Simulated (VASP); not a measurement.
# BO (P2_13) in VASP: single point with PBE

Aim: the single point of BO with PBE.

Program: VASP 6.6.1. These are calculated values, not measurements. Logs are shortened: lines on timing, memory, paths and dates and some standing lists are left out, and cuts for length are marked.

### Step 1. The cell of the first run

It takes space group P2_13 (No. 198, cubic). Conventional cell: a = 3.726 Å, b = 3.726 Å, c = 3.726 Å, α = 90.00°, β = 90.00°, γ = 90.00°. B (site symmetry 3) has 7 O at 1.87 to 2.10 Å and 6 B at 2.28 Å within 2.5 Å. O (site symmetry 3) has 7 B at 1.87 to 2.10 Å and 6 O at 2.30 Å within 2.5 Å.

### Step 2. Single point, PBE

INCAR reads:

```
SYSTEM = BO
PREC     = Accurate       ! precision mode
ENCUT    = 600            ! plane-wave cutoff, eV
EDIFF    = 1E-6           ! SCF threshold, eV
ISMEAR   = 0              ! smearing method
SIGMA    = 0.1            ! smearing width, eV
LREAL    = .False.        ! projectors in reciprocal space
LASPH    = .True.         ! aspherical terms in the spheres
NELM     = 120            ! most SCF steps
ALGO     = Normal         ! electronic algorithm
ISIF     = 2              ! what is computed and relaxed
LWAVE    = .False.        ! write WAVECAR
LCHARG   = .True.         ! write CHGCAR
GGA      = PE             ! functional
LELF     = .True.         ! ELF
LVHAR    = .True.       
NBANDS   = 28             ! bands
GGA_COMPAT= .False.
```

KPOINTS reads:

```
regular mesh
0
Gamma
  6 6 6
  0 0 0
```

POSCAR reads:

```
BO
1.0
    3.7262706115      0.0000000000      0.0000000000
    0.0000000000      3.7262706115      0.0000000000
    0.0000000000      0.0000000000      3.7262706115
B O
4 4
Direct
    0.1340000000      0.1340000000      0.1340000000
    0.3660000000      0.8660000000      0.6340000000
    0.6340000000      0.3660000000      0.8660000000
    0.8660000000      0.6340000000      0.3660000000
    0.8445000000      0.8445000000      0.8445000000
    0.6555000000      0.1555000000      0.3445000000
    0.3445000000      0.6555000000      0.1555000000
    0.1555000000      0.3445000000      0.6555000000
```

Potentials or basis: VASP PAW PBE potentials, release 64 (B, O).

On the command line:

```console
cat potpaw_PBE.64/B/POTCAR potpaw_PBE.64/O/POTCAR > POTCAR
mpirun -np 1 vasp_std > vasp.out
```

OUTCAR:

```text
SYSTEM = BO
   PREC = Accurate
   ENCUT = 600
   EDIFF = 1E-6
   ISMEAR = 0
   LREAL = .False.
   LASPH = .True.
   NELM = 120
   ISIF = 2
   GGA = PE

 ion  position               nearest neighbor table
   1  0.134  0.134  0.134-   5 1.87   6 1.95   7 1.95   8 1.95
   2  0.366  0.866  0.634-   6 1.87   5 1.95   7 1.95   8 1.95
   3  0.634  0.366  0.866-   7 1.87   6 1.95   5 1.95   8 1.95
   4  0.866  0.634  0.366-   8 1.87   6 1.95   7 1.95   5 1.95
   5  0.844  0.844  0.844-   1 1.87   2 1.95   3 1.95   4 1.95
   6  0.656  0.156  0.344-   2 1.87   1 1.95   3 1.95   4 1.95
   7  0.344  0.656  0.156-   3 1.87   2 1.95   1 1.95   4 1.95
   8  0.156  0.344  0.656-   4 1.87   2 1.95   3 1.95   1 1.95

  LATTYP: Found a simple cubic cell.
 ALAT       =     3.7262706115

  Lattice vectors:

 A1 = (   3.7262706115,   0.0000000000,   0.0000000000)
 A2 = (   0.0000000000,   3.7262706115,   0.0000000000)
 A3 = (   0.0000000000,   0.0000000000,   3.7262706115)

Analysis of symmetry for initial positions (statically):
=====================================================================
 Subroutine PRICEL returns:
 Original cell was already a primitive cell.

 Routine SETGRP: Setting up the symmetry group for a
 simple cubic supercell.

 Subroutine GETGRP returns: Found 12 space group operations
 (whereof  3 operations were pure point group operations)
 out of a pool of 48 trial point group operations.

The static configuration has the point symmetry C_3 .
 The point group associated with its full space group is T   .

Analysis of symmetry for dynamics (positions and initial velocities):
=====================================================================
 Subroutine PRICEL returns:
 Original cell was already a primitive cell.

 Routine SETGRP: Setting up the symmetry group for a
 simple cubic supercell.

 Subroutine GETGRP returns: Found 12 space group operations
 (whereof  3 operations were pure point group operations)
 out of a pool of 48 trial point group operations.

The dynamic configuration has the point symmetry C_3 .
 The point group associated with its full space group is T   .

 Subroutine INISYM returns: Found 12 space group operations
 (whereof  3 operations are pure point group operations),
 and found     1 'primitive' translations

----------------------------------------------------------------------------------------

                                     Primitive cell

  volume of cell :      51.7396

  direct lattice vectors                    reciprocal lattice vectors
     3.726270611  0.000000000  0.000000000     0.268364836  0.000000000  0.000000000
     0.000000000  3.726270611  0.000000000     0.000000000  0.268364836  0.000000000
     0.000000000  0.000000000  3.726270611     0.000000000  0.000000000  0.268364836

  length of vectors
     3.726270611  3.726270611  3.726270611     0.268364836  0.268364836  0.268364836

  position of ions in fractional coordinates (direct lattice)
     0.134000000  0.134000000  0.134000000
     0.366000000  0.866000000  0.634000000
     0.634000000  0.366000000  0.866000000
     0.866000000  0.634000000  0.366000000
     0.844500000  0.844500000  0.844500000
     0.655500000  0.155500000  0.344500000
     0.344500000  0.655500000  0.155500000
     0.155500000  0.344500000  0.655500000

  ion indices of the primitive-cell ions
   primitive index   ion index
                 1           1
                 2           2
                 3           3
                 4           4
                 5           5
                 6           6
                 7           7
                 8           8

----------------------------------------------------------------------------------------

 KPOINTS: regular mesh

Automatic generation of k-mesh.
 Grid dimensions read from file:
 generate k-points for:    6    6    6

 Generating k-lattice:

  Cartesian coordinates                     Fractional coordinates (reciprocal lattice)
     0.044727473  0.000000000  0.000000000     0.166666667  0.000000000  0.000000000
     0.000000000  0.044727473  0.000000000     0.000000000  0.166666667  0.000000000
     0.000000000  0.000000000  0.044727473     0.000000000  0.000000000  0.166666667

  Length of vectors
     0.044727473  0.044727473  0.044727473

  Shift w.r.t. Gamma in fractional coordinates (k-lattice)
     0.000000000  0.000000000  0.000000000

 Subroutine IBZKPT returns following result:
 ===========================================

 Found     24 irreducible k-points:

 Following reciprocal coordinates:
            Coordinates               Weight
  0.000000  0.000000  0.000000      1.000000
  0.166667  0.000000  0.000000      6.000000
  0.333333  0.000000  0.000000      6.000000
  0.500000  0.000000  0.000000      3.000000
  0.166667  0.166667  0.000000     12.000000
  0.333333  0.166667  0.000000     12.000000
[... 16 lines left out ...]
  0.500000  0.500000  0.333333      6.000000
  0.500000  0.500000  0.500000      1.000000
   k-points           NKPTS =     24   k-points in BZ     NKDIM =     24   number of bands    NBANDS=     28
   number of dos      NEDOS =    301   number of ions     NIONS =      8
   total plane-waves  NPLWV =  27000
   dimension x,y,z NGX =    30 NGY =   30 NGZ =   30
   dimension x,y,z NGXF=    60 NGYF=   60 NGZF=   60
   ions per type =               4   4
   NGX,Y,Z   is equivalent  to a cutoff of  13.38, 13.38, 13.38 a.u.
   NGXF,Y,Z  is equivalent  to a cutoff of  26.77, 26.77, 26.77 a.u.
 SYSTEM =  BO
   PREC   = accura    normal or accurate (medium, high low for compatibility)
   ISTART =      0    job   : 0-new  1-cont  2-samecut
   ICHARG =      2    charge: 1-file 2-atom 10-const
   ISPIN  =      1    spin polarized calculation?
   LNONCOLLINEAR =      F non collinear calculations
   LSORBIT =      F    spin-orbit coupling
   LASPH  =      T    aspherical Exc in radial PAW
   ENCUT  =  600.0 eV  44.10 Ry    6.64 a.u.   7.44  7.44  7.44*2*pi/ulx,y,z
   NELM   =    120;   NELMIN=  2; NELMDL= -5     # of ELM steps
   EDIFF  = 0.1E-05   stopping-criterion for ELM
   LREAL  =      F    real-space projection
   EDIFFG = 0.1E-04   stopping-criterion for IOM
   NSW    =      0    number of steps for IOM
   IBRION =     -1    ionic relax: 0-MD 1-quasi-New 2-CG
   NFREE  =      0    steps in history (QN), initial steepest desc. (CG)
   ISIF   =      2    stress and relaxation
   ISYM   =      2    0-nonsym 1-usesym 2-fastsym
   POTIM  = 0.5000    time-step for ionic-motion
   TEBEG  =    0.0;   TEEND  =   0.0 temperature during run
   PSTRESS=    0.0 pullay stress
   NELECT =      36.0000    total number of electrons
   NUPDOWN=      -1.0000    fix difference up-down
   EMIN   =  10.00;   EMAX   =-10.00  energy-range for DOS
   EFERMI =   0.00;   METHOD = LEGACY
   ISMEAR =     0;   SIGMA  =   0.10  broadening in eV -4-tet -1-fermi 0-gaus
   EFERMI_NEDOS =   21; number of points for ismear=-14 and -15
   IALGO  =     38    algorithm
   IMIX   =      4    mixing-type and parameters
     AMIX     =   0.40;   BMIX     =  1.00
     AMIX_MAG =   1.60;   BMIX_MAG =  1.00
  volume/ion in A,a.u.               =       6.47        43.64
  Fermi-wavevector in a.u.,A,eV,Ry     =   1.450668  2.741364 28.632600  2.104437
  Thomas-Fermi vector in A             =   2.568253
   LORBIT       =      0    0 simple, 1 ext, 2 COOP (PROOUT), +10 PAW based schemes
   GGA     = PE    functional components
   LHFCALC =     F    Hartree Fock is set to
   AEXX    =    0.0000 exact exchange contribution
   IVDW    =     0    specifies the selected vdW correction
   LEPSILON=     F    determine dielectric tensor
   LRPA    =     F    only Hartree local field effects (RPA)
 non-spin polarized calculation
 Gauss-broadening in eV      SIGMA  =   0.10
  energy-cutoff  :      600.00
  volume of cell :       51.74
 maximum number of plane-waves:      1755
 NGX is ok and might be reduce to    30

 number of electron      36.0000008 magnetization

 Free energy of the ion-electron system (eV)
  ---------------------------------------------------
  ext. energy  EPLUGINS =         0.00000000
  ---------------------------------------------------
  free energy    TOTEN  =       -34.68134074 eV

  energy without entropy =      -34.66897776  energy(sigma->0) =      -34.67515925

 E-fermi :   8.6411     XC(G=0): -12.8960

 val. band max:        8.6289870120   @ k =   0.1667   0.1667   0.0000
 cond. band min:       8.6440590033   @ k =   0.5000   0.5000   0.3333
 fundamental gap:      0.0150719913
 Fermi energy:         8.6410666173

 k-point     1 :       0.0000    0.0000    0.0000
  band No.  band energies     occupation
      1     -15.2917      2.00000
      2     -11.0057      2.00000
      3     -11.0057      2.00000
      4     -11.0057      2.00000
      5      -2.2906      2.00000
      6      -2.2906      2.00000
[... 20 lines left out ...]
     27      14.7166      0.00000
     28      14.7173      0.00000

 k-point     2 :       0.1667    0.0000    0.0000
  band No.  band energies     occupation
      1     -15.1085      2.00000
      2     -11.7487      2.00000
      3     -10.9333      2.00000
      4     -10.6052      2.00000
      5      -2.9122      2.00000
      6      -2.2116      2.00000
[... 20 lines left out ...]
     27      14.3189      0.00000
     28      14.8864      0.00000

 k-point     3 :       0.3333    0.0000    0.0000
  band No.  band energies     occupation
      1     -14.5752      2.00000
      2     -12.7390      2.00000
      3     -10.7525      2.00000
      4     -10.4838      2.00000
      5      -2.8794      2.00000
      6      -2.1400      2.00000
[... 616 lines left out ...]
      3     -11.7809      2.00000
      4     -11.7809      2.00000
      5      -3.8034      2.00000
      6      -3.8034      2.00000
[... 20 lines left out ...]
     27      14.0844      0.00000
     28      14.0844      0.00000

 k-point    24 :       0.5000    0.5000    0.5000
  band No.  band energies     occupation
      1     -12.1465      2.00000
      2     -12.1465      2.00000
      3     -12.1465      2.00000
      4     -12.1465      2.00000
      5      -3.6433      2.00000
      6      -3.6433      2.00000
[... 20 lines left out ...]
     27      13.9822      0.00000
     28      13.9822      0.00000

------------------------ aborting loop because EDIFF is reached ----------------------------------------

  FORCE on cell =-STRESS in cart. coord.  units (eV):
  Direction    XX          YY          ZZ          XY          YZ          ZX
  --------------------------------------------------------------------------------------
  -------------------------------------------------------------------------------------
  Total        7.0923052      7.0923052      7.0923052      0.0000000      0.0000000      0.0000000
  in kB      219.6214856    219.6214856    219.6214856      0.0000000      0.0000000      0.0000000
  external PRESSURE =     219.6214856 kB  Pullay stress =       0.0000000 kB

 VOLUME and BASIS-vectors are now :
 -----------------------------------------------------------------------------
  energy-cutoff  :      600.00
  volume of cell :       51.74
      direct lattice vectors                 reciprocal lattice vectors
     3.726270611  0.000000000  0.000000000     0.268364836  0.000000000  0.000000000
     0.000000000  3.726270611  0.000000000     0.000000000  0.268364836  0.000000000
     0.000000000  0.000000000  3.726270611     0.000000000  0.000000000  0.268364836

 POSITION                                       TOTAL-FORCE (eV/Angst)
 -----------------------------------------------------------------------------------
      0.49932      0.49932      0.49932        -0.456547     -0.456547     -0.456547
      1.36382      3.22695      2.36246         0.456547      0.456547     -0.456547
      2.36246      1.36382      3.22695        -0.456547      0.456547      0.456547
      3.22695      2.36246      1.36382         0.456547     -0.456547      0.456547
      3.14684      3.14684      3.14684         0.300288      0.300288      0.300288
      2.44257      0.57944      1.28370        -0.300288     -0.300288      0.300288
      1.28370      2.44257      0.57944         0.300288     -0.300288     -0.300288
      0.57944      1.28370      2.44257        -0.300288      0.300288     -0.300288
 -----------------------------------------------------------------------------------
    total drift:                                0.000000     -0.000000      0.000000

  FREE ENERGIE OF THE ION-ELECTRON SYSTEM (eV)
  ---------------------------------------------------
  free  energy   TOTEN  =       -34.6813407428 eV

  energy  without entropy=      -34.6689777618  energy(sigma->0) =      -34.67515925
```

Run time: 73 s. Hardware: 1 thread of Intel Xeon 8481C, shared host; peak memory 0.18 GiB.

What came out:

- Free energy: -34.6813 eV
- Pressure: 22.0 GPa
- Largest force: 0.791 eV/Å
- Band gap on the k mesh: zero (bands 18 and 19 overlap by 0.84 eV)

Forces on the atoms (eV/Å):
```
B   -0.457 -0.457 -0.457
B    0.457  0.457 -0.457
B   -0.457  0.457  0.457
B    0.457 -0.457  0.457
O    0.300  0.300  0.300
O   -0.300 -0.300  0.300
O    0.300 -0.300 -0.300
O   -0.300  0.300 -0.300
```

Caveat: the cell stands under pressure.
